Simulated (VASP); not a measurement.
# Ti12H in VASP: single point with PBE

Aim: the single point of Ti12H with PBE.

Everything below comes from runs of VASP 6.6.1. Logs are shortened: lines on timing, memory, paths and dates and some standing lists are left out, and cuts for length are marked.

### Step 1. The cell of the first run

The cell holds a slab with vacuum, 13 atoms: a = 5.815 Å, b = 5.815 Å, c = 19.306 Å, α = 90.00°, β = 90.00°, γ = 90.00°.

### Step 2. Single point, PBE

File INCAR:

```
PREC = Accurate
ENCUT = 400
EDIFF = 1E-6
ISMEAR = 0
SIGMA = 0.1
LREAL = F
LASPH = T
NELM = 120
ALGO = Normal
ISIF = 2
LWAVE = F
LCHARG = F
LDIPOL = T
IDIPOL = 3
DIPOL = 0.5 0.5 0.319
GGA = PE
NBANDS = 84
GGA_COMPAT = F
NELMDL = -8
```

File KPOINTS:

```
Automatic mesh
0
Gamma
  5 5 1
```

File POSCAR:

```
Ti12H
1.0
    5.8150893848      0.0000000000      0.0000000000
    0.0000000000      5.8150893848      0.0000000000
    0.0000000000      0.0000000000     19.3059824399
Ti H
12 1
Direct
    0.2500000000      0.2500000000      0.2071896632
    0.2500000000      0.7500000000      0.2071896632
    0.7500000000      0.2500000000      0.2071896632
    0.7500000000      0.7500000000      0.2071896632
    0.0000000000      0.0000000000      0.3057583539
    0.0000000000      0.5000000000      0.3057583539
    0.5000000000      0.0000000000      0.3057583539
    0.5000000000      0.5000000000      0.3057583539
    0.2500000000      0.2500000000      0.4043297182
    0.2500000000      0.7500000000      0.4043297182
    0.7500000000      0.2500000000      0.4043297182
    0.7500000000      0.7500000000      0.4043297182
    0.2500000000      0.5000000000      0.4720428990
```

Potentials or basis: VASP PAW PBE potentials, release 64 (Ti_sv, H).

On the command line:

```sh
$ cat potpaw_PBE.64/Ti_sv/POTCAR potpaw_PBE.64/H/POTCAR > POTCAR
$ mpirun -np 1 vasp_std > vasp.out
```

OUTCAR:

```text
PREC = Accurate
   ENCUT = 400
   EDIFF = 1E-6
   ISMEAR = 0
   LREAL = F
   LASPH = T
   NELM = 120
   ISIF = 2
   GGA = PE
   NELMDL = -8

 ion  position               nearest neighbor table
   1  0.250  0.250  0.207-   5 2.80   6 2.80   7 2.80   8 2.80   2 2.91   3 2.91   2 2.91   3 2.91

   2  0.250  0.750  0.207-   5 2.80   6 2.80   7 2.80   8 2.80   1 2.91   4 2.91   1 2.91   4 2.91

   3  0.750  0.250  0.207-   5 2.80   6 2.80   7 2.80   8 2.80   1 2.91   4 2.91   4 2.91   1 2.91
[... 15 lines left out ...]
  11  0.750  0.250  0.404-   5 2.80   6 2.80   7 2.80   8 2.80   9 2.91  12 2.91  12 2.91   9 2.91

  12  0.750  0.750  0.404-   5 2.80   6 2.80   7 2.80   8 2.80  10 2.91  11 2.91  11 2.91  10 2.91

  13  0.250  0.500  0.472-

  LATTYP: Found a simple tetragonal cell.
 ALAT       =     5.8150893848
 C/A-ratio  =     3.3199803412

  Lattice vectors:

 A1 = (   5.8150893848,   0.0000000000,   0.0000000000)
 A2 = (   0.0000000000,   5.8150893848,   0.0000000000)
 A3 = (   0.0000000000,   0.0000000000,  19.3059824399)

Analysis of symmetry for initial positions (statically):
=====================================================================
 Subroutine PRICEL returns:
 Original cell was already a primitive cell.

 Routine SETGRP: Setting up the symmetry group for a
 simple tetragonal supercell.

 Subroutine GETGRP returns: Found  4 space group operations
 (whereof  2 operations were pure point group operations)
 out of a pool of 16 trial point group operations.

The static configuration has the point symmetry C_1h.
 The point group associated with its full space group is C_2v.

Analysis of symmetry for dynamics (positions and initial velocities):
=====================================================================
 Subroutine PRICEL returns:
 Original cell was already a primitive cell.

 Routine SETGRP: Setting up the symmetry group for a
 simple tetragonal supercell.

 Subroutine GETGRP returns: Found  4 space group operations
 (whereof  2 operations were pure point group operations)
 out of a pool of 16 trial point group operations.

The dynamic configuration has the point symmetry C_1h.
 The point group associated with its full space group is C_2v.

 Subroutine INISYM returns: Found  4 space group operations
 (whereof  2 operations are pure point group operations),
 and found     1 'primitive' translations

----------------------------------------------------------------------------------------

                                     Primitive cell

  volume of cell :     652.8369

  direct lattice vectors                    reciprocal lattice vectors
     5.815089385  0.000000000  0.000000000     0.171966402  0.000000000  0.000000000
     0.000000000  5.815089385  0.000000000     0.000000000  0.171966402  0.000000000
     0.000000000  0.000000000 19.305982440     0.000000000  0.000000000  0.051797416

  length of vectors
     5.815089385  5.815089385 19.305982440     0.171966402  0.171966402  0.051797416

  position of ions in fractional coordinates (direct lattice)
     0.250000000  0.250000000  0.207189663
     0.250000000  0.750000000  0.207189663
     0.750000000  0.250000000  0.207189663
     0.750000000  0.750000000  0.207189663
     0.000000000  0.000000000  0.305758354
     0.000000000  0.500000000  0.305758354
     0.500000000  0.000000000  0.305758354
     0.500000000  0.500000000  0.305758354
     0.250000000  0.250000000  0.404329718
     0.250000000  0.750000000  0.404329718
     0.750000000  0.250000000  0.404329718
     0.750000000  0.750000000  0.404329718
     0.250000000  0.500000000  0.472042899

  ion indices of the primitive-cell ions
   primitive index   ion index
                 1           1
                 2           2
                 3           3
                 4           4
                 5           5
                 6           6
                 7           7
                 8           8
                 9           9
                10          10
                11          11
                12          12
                13          13

----------------------------------------------------------------------------------------

 KPOINTS: Automatic mesh

Automatic generation of k-mesh.
 Grid dimensions read from file:
 generate k-points for:    5    5    1

 Generating k-lattice:

  Cartesian coordinates                     Fractional coordinates (reciprocal lattice)
     0.034393280  0.000000000  0.000000000     0.200000000  0.000000000  0.000000000
     0.000000000  0.034393280  0.000000000     0.000000000  0.200000000  0.000000000
     0.000000000  0.000000000  0.051797416     0.000000000  0.000000000  1.000000000

  Length of vectors
     0.034393280  0.034393280  0.051797416

  Shift w.r.t. Gamma in fractional coordinates (k-lattice)
     0.000000000  0.000000000  0.000000000

 Subroutine IBZKPT returns following result:
 ===========================================

 Found      9 irreducible k-points:

 Following reciprocal coordinates:
            Coordinates               Weight
  0.000000  0.000000  0.000000      1.000000
  0.200000  0.000000  0.000000      2.000000
  0.000000  0.200000  0.000000      2.000000
  0.400000  0.000000  0.000000      2.000000
  0.000000  0.400000  0.000000      2.000000
  0.200000  0.200000  0.000000      4.000000
  0.400000  0.200000  0.000000      4.000000
 -0.200000  0.400000  0.000000      4.000000
  0.400000  0.400000  0.000000      4.000000
   k-points           NKPTS =      9   k-points in BZ     NKDIM =      9   number of bands    NBANDS=     84
   number of dos      NEDOS =    301   number of ions     NIONS =     13
   total plane-waves  NPLWV = 201600
   dimension x,y,z NGX =    40 NGY =   40 NGZ =  126
   dimension x,y,z NGXF=    80 NGYF=   80 NGZF=  252
   ions per type =              12   1
   NGX,Y,Z   is equivalent  to a cutoff of  11.44, 11.44, 10.85 a.u.
   NGXF,Y,Z  is equivalent  to a cutoff of  22.87, 22.87, 21.70 a.u.
 SYSTEM =  unknown system
   PREC   = accura    normal or accurate (medium, high low for compatibility)
   ISTART =      0    job   : 0-new  1-cont  2-samecut
   ICHARG =      2    charge: 1-file 2-atom 10-const
   ISPIN  =      1    spin polarized calculation?
   LNONCOLLINEAR =      F non collinear calculations
   LSORBIT =      F    spin-orbit coupling
   LASPH  =      T    aspherical Exc in radial PAW
   ENCUT  =  400.0 eV  29.40 Ry    5.42 a.u.   9.48  9.48 31.48*2*pi/ulx,y,z
   NELM   =    120;   NELMIN=  2; NELMDL= -8     # of ELM steps
   EDIFF  = 0.1E-05   stopping-criterion for ELM
   LREAL  =      F    real-space projection
   EDIFFG = 0.1E-04   stopping-criterion for IOM
   NSW    =      0    number of steps for IOM
   IBRION =     -1    ionic relax: 0-MD 1-quasi-New 2-CG
   NFREE  =      0    steps in history (QN), initial steepest desc. (CG)
   ISIF   =      2    stress and relaxation
   ISYM   =      2    0-nonsym 1-usesym 2-fastsym
   POTIM  = 0.5000    time-step for ionic-motion
   TEBEG  =    0.0;   TEEND  =   0.0 temperature during run
   PSTRESS=    0.0 pullay stress
   NELECT =     145.0000    total number of electrons
   NUPDOWN=      -1.0000    fix difference up-down
   EMIN   =  10.00;   EMAX   =-10.00  energy-range for DOS
   EFERMI =   0.00;   METHOD = LEGACY
   ISMEAR =     0;   SIGMA  =   0.10  broadening in eV -4-tet -1-fermi 0-gaus
   EFERMI_NEDOS =   21; number of points for ismear=-14 and -15
   IALGO  =     38    algorithm
   IMIX   =      4    mixing-type and parameters
     AMIX     =   0.40;   BMIX     =  1.00
     AMIX_MAG =   1.60;   BMIX_MAG =  1.00
  volume/ion in A,a.u.               =      50.22       338.89
  Fermi-wavevector in a.u.,A,eV,Ry     =   0.991431  1.873533 13.373655  0.982936
  Thomas-Fermi vector in A             =   2.123172
   LORBIT       =      0    0 simple, 1 ext, 2 COOP (PROOUT), +10 PAW based schemes
   GGA     = PE    functional components
   LHFCALC =     F    Hartree Fock is set to
   AEXX    =    0.0000 exact exchange contribution
   IVDW    =     0    specifies the selected vdW correction
   LEPSILON=     F    determine dielectric tensor
   LRPA    =     F    only Hartree local field effects (RPA)
 non-spin polarized calculation
 Gauss-broadening in eV      SIGMA  =   0.10
  energy-cutoff  :      400.00
  volume of cell :      652.84
 maximum number of plane-waves:     11891
 NGX is ok and might be reduce to    40

 dipolmoment           0.000000      0.000000     -0.003146 electrons x Angstroem

 number of electron     145.0000086 magnetization

 dipolmoment           0.000000      0.000000      0.051706 electrons x Angstroem

 Free energy of the ion-electron system (eV)
  ---------------------------------------------------
  ext. energy  EPLUGINS =         0.00000000
  ---------------------------------------------------
  free energy    TOTEN  =       -90.41024035 eV

  energy without entropy =      -90.27168029  energy(sigma->0) =      -90.34096032

 E-fermi :   0.0853     XC(G=0):  -4.7306

 val. band max:        0.0546208781   @ k =   0.4000   0.2000   0.0000
 cond. band min:       0.0978772772   @ k =  -0.2000   0.4000   0.0000
 fundamental gap:      0.0432563991
 Fermi energy:         0.0853292963

 k-point     1 :       0.0000    0.0000    0.0000
  band No.  band energies     occupation
      1     -56.7421      2.00000
      2     -56.7062      2.00000
      3     -56.6933      2.00000
      4     -56.6575      2.00000
      5     -56.6560      2.00000
      6     -56.6403      2.00000
[... 772 lines left out ...]
     83       0.9809      0.00000
     84       1.0254      0.00000

------------------------ aborting loop because EDIFF is reached ----------------------------------------

 vacuum level on the upper side and lower side of the slab       (xc-potential included)        -0.065        -0.343

  FORCE on cell =-STRESS in cart. coord.  units (eV):
  Direction    XX          YY          ZZ          XY          YZ          ZX
  --------------------------------------------------------------------------------------
  -------------------------------------------------------------------------------------
  Total       -6.3360565     -6.3496942     -0.2899564      0.0000000      0.0000000      0.0000000
  in kB      -15.5498043    -15.5832737     -0.7116043      0.0000000      0.0000000      0.0000000
  external PRESSURE =     -10.6148941 kB  Pullay stress =       0.0000000 kB

 VOLUME and BASIS-vectors are now :
 -----------------------------------------------------------------------------
  energy-cutoff  :      400.00
  volume of cell :      652.84
      direct lattice vectors                 reciprocal lattice vectors
     5.815089385  0.000000000  0.000000000     0.171966402  0.000000000  0.000000000
     0.000000000  5.815089385  0.000000000     0.000000000  0.171966402  0.000000000
     0.000000000  0.000000000 19.305982440     0.000000000  0.000000000  0.051797416

 POSITION                                       TOTAL-FORCE (eV/Angst)
 -----------------------------------------------------------------------------------
      1.45377      1.45377      4.00000        -0.000000     -0.009958     -0.000047
      1.45377      4.36132      4.00000        -0.000000      0.009958     -0.000047
      4.36132      1.45377      4.00000        -0.000000     -0.007738      0.048117
      4.36132      4.36132      4.00000        -0.000000      0.007738      0.048117
      0.00000      0.00000      5.90297        -0.119422      0.000000     -0.186516
      0.00000      2.90754      5.90297        -0.070602      0.000000     -0.149188
      2.90754      0.00000      5.90297         0.119422      0.000000     -0.186516
      2.90754      2.90754      5.90297         0.070602      0.000000     -0.149188
      1.45377      1.45377      7.80598        -0.000000      0.749229      0.299000
      1.45377      4.36132      7.80598        -0.000000     -0.749229      0.299000
      4.36132      1.45377      7.80598        -0.000000     -0.130895     -0.026593
      4.36132      4.36132      7.80598        -0.000000      0.130895     -0.026593
      1.45377      2.90754      9.11325        -0.000000      0.000000      0.030453
 -----------------------------------------------------------------------------------
    total drift:                                0.000000      0.000000      0.000966

  FREE ENERGIE OF THE ION-ELECTRON SYSTEM (eV)
  ---------------------------------------------------
  free  energy   TOTEN  =       -90.4102403529 eV

  energy  without entropy=      -90.2716802872  energy(sigma->0) =      -90.34096032

 vacuum level on the upper side and lower side of the slab         4.010         3.716
```

Wall time 12 min (1 thread of Intel Xeon 6975P-C (Granite Rapids), shared host); peak memory 0.58 GiB.

Results:

- Free energy: -90.4102 eV
- Largest force: 0.807 eV/Å
- Band gap on the k mesh: zero (an odd number of electrons rules out a gap without spin polarisation)

Forces in eV/Å, atoms in the order of the input:
```
Ti   0.000 -0.010  0.000
Ti   0.000  0.010  0.000
Ti   0.000 -0.008  0.048
Ti   0.000  0.008  0.048
Ti  -0.119  0.000 -0.187
Ti  -0.071  0.000 -0.149
Ti   0.119  0.000 -0.187
Ti   0.071  0.000 -0.149
Ti   0.000  0.749  0.299
Ti   0.000 -0.749  0.299
Ti   0.000 -0.131 -0.027
Ti   0.000  0.131 -0.027
H    0.000  0.000  0.030
```

The gap in the log of VASP goes by the Fermi energy; the results here count the filled bands.